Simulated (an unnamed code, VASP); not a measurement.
# CoPtO2: VASP beside the unnamed code

INCAR

```
SYSTEM = CoPtO2
PREC = Accurate
ENCUT = 520
EDIFF = 1E-7
ISMEAR = 0
SIGMA = 0.15
LREAL = .FALSE.
LASPH = .TRUE.
NELM = 60
ALGO = Normal
ISIF = 2
LWAVE = .FALSE.
LCHARG = .FALSE.
GGA = PE
NBANDS = 24
```

KPOINTS

```
regular mesh
0
G
  18 18 18
  0 0 0
```

The input POSCAR:

```
CoPtO2
1.0
    1.4059840539      0.8117452720      5.9610846606
   -1.4059840539      0.8117452720      5.9610846606
    0.0000000000     -1.6234905440      5.9610846606
Co Pt O
1 1 2
Direct
    0.5000000000      0.5000000000      0.5000000000
    0.0000000000      0.0000000000      0.0000000000
    0.8876528272      0.8876528272      0.8876528272
    0.1123471728      0.1123471728      0.1123471728
```

Input for the unnamed code:

```yaml
crystal:
  lattice:
    - [1.4059840539, 0.811745272, 5.9610846606]
    - [-1.4059840539, 0.811745272, 5.9610846606]
    - [0.0, -1.623490544, 5.9610846606]
  atoms:
    - { symbol: Co, position: [0.5, 0.5, 0.5] }
    - { symbol: Pt, position: [0.0, 0.0, 0.0] }
    - { symbol: O, position: [0.8876528272, 0.8876528272, 0.8876528272] }
    - { symbol: O, position: [0.1123471728, 0.1123471728, 0.1123471728] }
basis:
  ecutwfc: 420
kpoints:
  mp_grid: { grid: [18, 18, 18] }
hamiltonian:
  xc: pbe
scf:
  occupations: { method: gaussian, width: 0.15 }
output:
  forces: true
  stress: true
  eigenvalues: true
```

Change from the starting cell: strain -0.015 along x and y, +0.000 along z, atoms carried along.

Alike in both runs: task single point; functional PBE; k mesh 18 × 18 × 18; occupations gaussian, width 0.15 eV; no spin polarisation.

|  | VASP | unnamed code |
| --- | --- | --- |
| version | VASP 6.6.1 | unnamed code |
| potentials or method | VASP PAW PBE potentials, release 64 (Co, Pt, O) | scalar-relativistic, plane waves, PAW |
| plane-wave cutoff (eV) | 520 | 420 |
| valence electrons in the cell | 31 | 47 |

|  | VASP | unnamed code | unnamed code less VASP |
| --- | --- | --- | --- |
| gap on the k mesh at the Fermi level (eV) | none | none | - |
| pressure (GPa) | 7.2 | 7.1 | -0.09 |
| traceless stress, the component that is largest in VASP (GPa) | -2.49 | -2.88 | -0.388 |
| rms of the force components (eV/Å) | 0.106 | 0.099 | -0.0071 |

Atom by atom the forces differ by 0.007 eV/Å (rms over components). A gap of «none» marks a metal or a gap that the smearing closes. With one functional, cell and mesh, what is left measures potentials, basis and numerics. VASP's potentials hold 31 valence electrons a cell and the unnamed code's 47, so a difference there can come from the potentials and not from the codes.

Neither program's run includes spin-orbit coupling.

Cost of the runs:

- unnamed code: 36 s of wall time on 2 threads of an Intel Xeon at 2.5 GHz (Skylake/Cascade Lake), started by `dft run input.yaml --threads 2 --pin off --max-ram 5120MiB --backend cpu --events-out ev --progress --plain --runs-dir out`.

Each run was timed once on a host shared with other jobs, which can slow it. A run may also have computed things that aren't shown. The unnamed code was a development build. These times show the scale of the cost.
